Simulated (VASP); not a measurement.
Input of a VASP 6.6.1 run:

The input INCAR:

```
PREC = Accurate
ENCUT = 500
EDIFF = 1E-7
ISMEAR = -1
SIGMA = 0.05
LREAL = F
LASPH = T
NELM = 120
ALGO = Normal
ISIF = 3
LWAVE = F
LCHARG = F
GGA = PS
IBRION = 2
NSW = 60
EDIFFG = -0.03
GGA_COMPAT = F
NELMIN = 4
```

Contents of KPOINTS:

```
regular mesh
0
Gamma
  10 10 10
```

File POSCAR:

```
Ga
1.0
    1.5550000000      1.5550000000      1.5550000000
   -1.5550000000      1.5550000000      1.5550000000
   -1.5550000000     -1.5550000000      1.5550000000
Ga
1
Direct
    0.0000000000      0.0000000000      0.0000000000
```

Potentials or basis: VASP PAW PBE potentials, release 64 (Ga_d).

Command:

```console
$ cat potpaw_PBE.64/Ga_d/POTCAR > POTCAR
$ mpirun -np 1 vasp_std > vasp.out
```

Question: What does it give for the band gap on the k mesh?

Answer: Zero (an odd number of electrons rules out a gap without spin polarisation).

Question: Predict the relaxed cell.

Answer: a = 2.848 Å, b = 2.848 Å, c = 2.848 Å, α = 70.53°, β = 109.47°, γ = 70.53°.

Question: Estimate the space group after relaxing (to 0.1 Å).

Answer: Im-3m (No. 229).

The path:
| step | energy change (eV) | largest force (eV/Å) | pressure (GPa) | volume (Å³) |
| --- | --- | --- | --- | --- |
| 1 | 0.0000 | 0.0000 | 16.16 | 15.04 |
| 2 | -0.1129 | 0.0000 | -2.48 | 18.59 |
| 3 | -0.1192 | 0.0000 | 0.12 | 17.78 |

Caveat: the volume moved by over 15 % at a fixed basis, so the end points are rough; the PAW data sets were made with another functional, which shifts forces and pressure a little.

Time and hardware: the PBEsol cell relaxation behind this took 18 s of wall time on one MPI rank of Intel Xeon 8481C. The host was shared with other jobs.
